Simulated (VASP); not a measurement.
Write the native input for VASP 6.6.1 that does the following.

```
Task                   : single point
Functional             : PBEsol
Potentials or basis    : VASP PAW PBE potentials, release 64 (Cd, H)
Cutoff                 : 500 eV
k mesh                 : 14 × 14 × 14
Occupations            : gaussian, width 0.1 eV
Spin                   : no spin polarisation
Dipole correction      : no
Further INCAR settings : ALGO = Normal; EDIFF = 1e-06; NBANDS = 14
```

The structure of CdH2 lies in POSCAR:

```
CdH2
1.0
    0.0000000000      2.4504638971      2.4504638971
    2.4504638971      0.0000000000      2.4504638971
    2.4504638971      2.4504638971      0.0000000000
Cd H
1 2
Direct
    0.0000000000      0.0000000000      0.0000000000
    0.7500000000      0.7500000000      0.7500000000
    0.2500000000      0.2500000000      0.2500000000
```

This cell differs from its parent crystal: Mg replaced by Cd, lengths x 1.009, strained.

The input as run:

INCAR

```
SYSTEM = CdH2
  ALGO = Normal
  EDIFF = 1E-6
  ENCUT = 500
  GGA = PS
  GGA_COMPAT = .False.
  ISIF = 2
  ISMEAR = 0
  LASPH = .True.
  LCHARG = .False.
  LREAL = .False.
  LWAVE = .False.
  NBANDS = 14
  NELM = 120
  PREC = Accurate
  SIGMA = 0.1
```

KPOINTS

```
k-points
0
Gamma
  14 14 14
  0 0 0
```

Potentials or basis: VASP PAW PBE potentials, release 64 (Cd, H).

Run with:

```console
$ cat potpaw_PBE.64/Cd/POTCAR potpaw_PBE.64/H/POTCAR > POTCAR
$ mpirun -np 1 vasp_std > vasp.out
```

It gave:

```json
{
  "Pressure": "5.8 GPa",
  "Band gap on the k mesh": "zero (bands 7 and 8 overlap by 1.03 eV)"
}
```

Caveat: the cell differs from its parent crystal (Mg replaced by Cd, lengths x 1.009, strained); the cell stands under pressure; the PAW data sets were made with another functional, which shifts forces and pressure a little.

It took 35 s on 1 thread of Intel Xeon 8481C, on a shared host, peak memory 0.18 GiB.
